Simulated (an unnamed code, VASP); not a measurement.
## One calculation of AlAs, two programs

Contents of INCAR:

```
SYSTEM = AlAs
PREC = Accurate
ENCUT = 500
EDIFF = 1E-6
ISMEAR = 0
SIGMA = 0.02
LREAL = .False.
LASPH = .True.
NELM = 120
ALGO = Normal
ISIF = 2
LWAVE = .False.
LCHARG = .True.
GGA = PS
LELF = .True.
LVHAR = .True.
NBANDS = 11
GGA_COMPAT = .False.
```

The input KPOINTS:

```
regular mesh
0
Gamma
  8 8 8
  0 0 0
```

The input POSCAR:

```
AlAs
1.0
    0.0000000000      2.8374040884      2.8374040884
    2.8374040884      0.0000000000      2.8374040884
    2.8374040884      2.8374040884      0.0000000000
Al As
1 1
Direct
    0.0000000000      0.0000000000      0.0000000000
    0.2500000000      0.2500000000      0.2500000000
```

Input for the unnamed code:

```yaml
crystal:
  lattice:
    - [0.0, 2.8374040884, 2.8374040884]
    - [2.8374040884, 0.0, 2.8374040884]
    - [2.8374040884, 2.8374040884, 0.0]
  atoms:
    - { symbol: Al, position: [0.0, 0.0, 0.0] }
    - { symbol: As, position: [0.25, 0.25, 0.25] }
basis:
  ecutwfc: 420
kpoints:
  mp_grid: { grid: [8, 8, 8] }
  band_path:
    path:
      - [[0.0, 0.0, 0.0], [-0.5, -0.5, 0.0], [-0.375, -0.375, 0.25]]
      - [[-0.375, 0.0, 0.375], [0.0, 0.0, 0.0], [0.0, 0.0, 0.5], [-0.5, -0.25, 0.25], [-0.5, -0.5, 0.0]]
    npoints: 10
hamiltonian:
  xc: pbesol
scf:
  occupations: { method: gaussian, width: 0.02 }
  n_extra_bands: 7
output:
  forces: true
  stress: true
  eigenvalues: true
```

Alike in both runs: task single point; functional PBEsol; k mesh 8 × 8 × 8; occupations gaussian, width 0.02 eV; no spin polarisation.

|  | VASP | unnamed code |
| --- | --- | --- |
| version | VASP 6.6.1 | unnamed code |
| potentials or method | VASP PAW PBE potentials, release 64 (Al, As) | scalar-relativistic, plane waves, PAW |
| plane-wave cutoff (eV) | 500 | 420 |
| valence electrons in the cell | 8 | 18 |

```csv
,VASP,unnamed code,unnamed code less VASP
gap on the k mesh at the Fermi level (eV),1.33,1.34,+0.011
least direct gap on the mesh (eV),1.92,1.90,-0.017
pressure (GPa),0.3,0.0,-0.27
```

VASP's potentials were made for PBE, not for PBEsol. The functional is the same, so the differences come from potentials, cutoffs and numerics. VASP's potentials hold 8 valence electrons a cell and the unnamed code's 18, so a difference there can come from the potentials and not from the codes.

How long it took:

|  | unnamed code | VASP |
| --- | --- | --- |
| wall time | 12 s | not given |
| run on | 4 threads | 1 core |
| processor | Intel Xeon at 2.5 GHz (Skylake/Cascade Lake) | AMD EPYC 7R43 (Zen 3) |
| launch command | `dft run input.yaml --threads 4 --pin off --max-ram 8192MiB --backend cpu --events-out ev --progress --plain --runs-dir out` | `mpirun -np 1 vasp_std > vasp.out` |

Each run was timed once on a host shared with other jobs, which can slow it. A time includes anything else that the run computed. The unnamed code was a development build. These times show the scale of the cost.
